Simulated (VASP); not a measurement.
A run of VASP 6.6.1 is set up as follows.

The input INCAR:

```
ALGO = Normal
EDIFF = 1E-6
ENCUT = 750
GGA = PE
GGA_COMPAT = False
ISIF = 2
ISMEAR = 0
LASPH = True
LCHARG = False
LREAL = False
LWAVE = False
NBANDS = 16
NELM = 120
PREC = Accurate
SIGMA = 0.01
```

The input KPOINTS:

```
k-points
0
Gamma
  6 6 6
```

POSCAR

```
Li3TeH
1.0
    4.2337919776      0.0000000000      0.0000000000
    0.0000000000      4.2337919776      0.0000000000
    0.0000000000      0.0000000000      4.2337919776
Li Te H
3 1 1
Direct
    0.5000000000      0.0000000000      0.5000000000
    0.0000000000      0.5000000000      0.5000000000
    0.5000000000      0.5000000000      0.0000000000
    0.0000000000      0.0000000000      0.0000000000
    0.5000000000      0.5000000000      0.5000000000
```

Potentials or basis: VASP PAW PBE potentials, release 64 (Li_sv, Te, H).

Command:

```sh
$ cat potpaw_PBE.64/Li_sv/POTCAR potpaw_PBE.64/Te/POTCAR potpaw_PBE.64/H/POTCAR > POTCAR
$ mpirun -np 1 vasp_std > vasp.out
```

**Question.** Estimate the band gap on the k mesh.

**Answer.** 2.90 eV (least direct gap 3.58 eV).

**Question.** Predict the pressure.

**Answer.** -1.0 GPa.

Caveat: spin-orbit coupling is left out, which moves the levels of the heavy elements. A k mesh can miss the band edges.

Timing: the PBE single point behind this (5 atoms in its input) took 50 s (wall time) on one MPI rank of Intel Xeon 8481C. The host was shared, so the time is rough.
